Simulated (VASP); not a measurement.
Input of a VASP 6.6.1 run:

Contents of INCAR:

```
  ALGO = Normal
  EDIFF = 1E-6
  ENCUT = 600
  GGA = PS
  GGA_COMPAT = False
  ISIF = 2
  ISMEAR = -1
  LASPH = True
  LCHARG = True
  LELF = True
  LREAL = False
  LVHAR = True
  LWAVE = False
  NBANDS = 14
  NELM = 120
  PREC = Accurate
  SIGMA = 0.05
```

The input KPOINTS:

```
k-points
0
Gamma
  10 10 10
```

The input POSCAR:

```
TaC
1.0
    0.0000000000      2.2522533547      2.2522533547
    2.2522533547      0.0000000000      2.2522533547
    2.2522533547      2.2522533547      0.0000000000
Ta C
1 1
Direct
    0.0000000000      0.0000000000      0.0000000000
    0.5000000000      0.5000000000      0.5000000000
```

Potentials or basis: VASP PAW PBE potentials, release 64 (Ta_pv, C).

Command:

```console
$ cat potpaw_PBE.64/Ta_pv/POTCAR potpaw_PBE.64/C/POTCAR > POTCAR
$ mpirun -np 1 vasp_std > vasp.out
```

Estimate the pressure.

-13.2 GPa.

Estimate the band gap on the k mesh.

zero (an odd number of electrons rules out a gap without spin polarisation).

Caveat: the cell stands under tension; the PAW data sets were made with another functional, which shifts forces and pressure a little; spin-orbit coupling is left out, which moves the levels of the heavy elements; an odd number of electrons without spin polarisation forces a metal; a magnetic or distorted state may lie lower.

The PBEsol single point behind this (2 atoms in its input) took 26 s on one MPI rank of AMD EPYC 7R13 (Zen 3). The host was shared with other jobs, which can slow a run.
